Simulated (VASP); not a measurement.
Wanted: the native input for a VASP 6.6.1 run.

```yaml
Task: single point
Functional: PBE
Potentials_or_basis: VASP PAW PBE potentials, release 64 (Na_pv, B)
Cutoff: 500 eV
k_mesh: 4 × 4 × 4
Occupations: gaussian, width 0.1 eV
Spin: no spin polarisation
Dipole_correction: no
Further_INCAR_settings: ALGO = Normal; EDIFF = 1e-06; NBANDS = 22
```

The structure of NaB2 lies in POSCAR:

```
NaB2
1.0
    0.0000000000      3.3791307800      3.3791307800
    3.3791307800      0.0000000000      3.3791307800
    3.3791307800      3.3791307800      0.0000000000
Na B
2 4
Direct
    0.0000000000      0.0000000000      0.0000000000
    0.2500000000      0.2500000000      0.2500000000
    0.6250000000      0.6250000000      0.6250000000
    0.1250000000      0.6250000000      0.6250000000
    0.6250000000      0.6250000000      0.1250000000
    0.6250000000      0.1250000000      0.6250000000
```

The cell was generated, and may not be a known phase.

These files were run (other wordings do the same):

INCAR

```
PREC = Accurate
ENCUT = 500
EDIFF = 1E-6
ISMEAR = 0
SIGMA = 0.1
LREAL = False
LASPH = True
NELM = 120
ALGO = Normal
ISIF = 2
LWAVE = False
LCHARG = False
GGA = PE
NBANDS = 22
GGA_COMPAT = False
```

KPOINTS

```
regular mesh
0
Gamma
  4 4 4
```

Potentials or basis: VASP PAW PBE potentials, release 64 (Na_pv, B).

The run is started by

```sh
$ cat potpaw_PBE.64/Na_pv/POTCAR potpaw_PBE.64/B/POTCAR > POTCAR
$ mpirun -np 1 vasp_std > vasp.out
```

It gave:

```
Pressure               : -18.9 GPa
Band gap on the k mesh : zero (bands 13 and 14 overlap by 4.58 eV)
```

Caveat: the k points lie up to 0.40 Å⁻¹ apart, too coarse for converged energies and pressures of a metal.

It took 9 s on 1 thread of Intel(R) Xeon(R) Processor (Emerald Rapids), on a shared host, peak memory 0.19 GiB.
